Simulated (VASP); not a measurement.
Write the native input for VASP 6.6.1 that does the following.

* Task: single point
* Functional: PBE
* Potentials or basis: VASP PAW PBE potentials, release 64 (Ca_sv, S)
* Cutoff: 500 eV
* k mesh: 8 × 8 × 8
* Occupations: fermi-dirac, width 0.05 eV
* Spin: no spin polarisation
* Dipole correction: no
* Further INCAR settings: ALGO = Normal; EDIFF = 1e-06; NBANDS = 15

The structure of CaS (Oldhamite) lies in POSCAR:

```
CaS
1.0
    0.0000000000      2.8239188882      2.8239188882
    2.8239188882      0.0000000000      2.8239188882
    2.8239188882      2.8239188882      0.0000000000
Ca S
1 1
Direct
    0.0000000000      0.0000000000      0.0000000000
    0.5000000000      0.5000000000      0.5000000000
```

This cell differs from its parent crystal: volume scaled by 0.98.

One way to write it, as run:

INCAR

```
  PREC = Accurate
  ENCUT = 500
  EDIFF = 1E-6
  ISMEAR = -1
  SIGMA = 0.05
  LREAL = False
  LASPH = True
  NELM = 120
  ALGO = Normal
  ISIF = 2
  LWAVE = False
  LCHARG = False
  GGA = PE
  NBANDS = 15
  GGA_COMPAT = False
```

KPOINTS

```
regular mesh
0
Gamma
  8 8 8
```

Potentials or basis: VASP PAW PBE potentials, release 64 (Ca_sv, S).

Command:

```console
$ cat potpaw_PBE.64/Ca_sv/POTCAR potpaw_PBE.64/S/POTCAR > POTCAR
$ mpirun -np 1 vasp_std > vasp.out
```

Results of the run:

The pressure is 2.2 GPa and the band gap on the k mesh is 2.30 eV, indirect (least direct gap 3.12 eV).

Run time: 9 s on 1 thread of Intel(R) Xeon(R) 6975P-C (Granite Rapids), on a shared host, peak memory 0.17 GiB.
